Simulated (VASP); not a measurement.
# Ti4C: relaxation of the atoms with PBE

Ti4C, a slab with vacuum:

```xyz
5
Lattice="2.9076 0.0000 0.0000 0.0000 4.1120 0.0000 0.0000 0.0000 19.6538" Properties=species:S:1:pos:R:3 pbc="T T T"
Ti    1.4538    2.0560    4.0000
Ti    0.0000    0.0000    5.4538
Ti    1.4538    2.0560    6.7600
Ti    0.0000    0.0000    8.1538
C     0.4846    1.6448    9.2938
```

- Program: VASP 6.6.1
- Task: relaxation of the atoms
- Functional: PBE
- Potentials or basis: VASP PAW PBE potentials, release 64 (Ti_sv, C)
- Cutoff: 520 eV
- k mesh: 9 × 7 × 1
- Occupations: gaussian, width 0.1 eV
- Spin: no spin polarisation
- Dipole correction: yes
- Atoms held fixed (from 0): [0, 1, 2, 3]
- Further INCAR settings: ALGO = Normal; EDIFF = 1e-06; IBRION = 2; EDIFFG = -0.025; NSW = 36
- Atoms held along some axes (from 0): atom 4 along a and b

```json
{
  "Band gap on the k mesh": "zero (bands 26 and 27 overlap by 0.34 eV)"
}
```

Final structure:
```
Ti C
1.0
     2.90765    0.00000    0.00000
     0.00000    4.11204    0.00000
     0.00000    0.00000   19.65381
Ti C
4 1
Cartesian
  1.4538 2.0560 4.0000
  0.0000 0.0000 5.4538
  1.4538 2.0560 6.7600
  0.0000 0.0000 8.1538
  0.4846 1.6448 8.4992
```

Levels at points of the mesh, in eV from the Fermi level:
```csv
k point,band 24,band 25,band 26,band 27,band 28,band 29
"(0.00, 0.00, 0.00)",-1.28,-0.11,0.14,0.33,0.45,0.55
```

It took 26 min on 4 MPI ranks on AMD EPYC 7R43 64-Core Processor (Zen 3) (shared host), peak memory 0.4 GiB a rank.
